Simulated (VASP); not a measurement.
Runs of VASP 6.6.1 on BaS. The structure is that of space group Fm-3m (No. 225), or close to it. The cells are those of the table. 

| cell | gap on the mesh (eV) | pressure (GPa) |
| --- | --- | --- |
| a = 4.542 Å, angles 60.0°, 2 atoms | (a) | 0.7 |
| a = 4.386 Å, angles 60.0°, 2 atoms | 1.93 | 6.6 |
| a = 4.465 Å, angles 60.0°, 2 atoms | 2.04 | (b) |
| a = 4.617 Å, angles 60.0°, 2 atoms | 2.20 | -1.3 |
| a = 4.689 Å, angles 60.0°, 2 atoms | (c) | -2.8 |

Alike in all rows: task single point; level PBE; potentials or basis VASP PAW PBE potentials, release 64 (Ba_sv, S); no spin polarisation; k mesh 4 × 4 × 4; cutoff (eV) 500; smearing gaussian 0.01 eV.

Q: Fill in the values left out.

A: (a) 2.13; (b) 3.2; (c) 2.26.

Caveats: some runs use coarse meshes; spin-orbit coupling is left out, which moves the levels of the heavy elements.

A k mesh can miss the band edges, and the runs leave out spin-orbit coupling on Ba.

Run times: 5 timed runs behind this (PBE single point; inputs of 2 atoms) took 5.5 to 8.3 s of wall time each (median 8 s), on one MPI rank of Intel Xeon Platinum 8488C (Sapphire Rapids). Launch command: `mpirun -np 1 vasp_std > vasp.out`. The hosts were shared with other jobs.
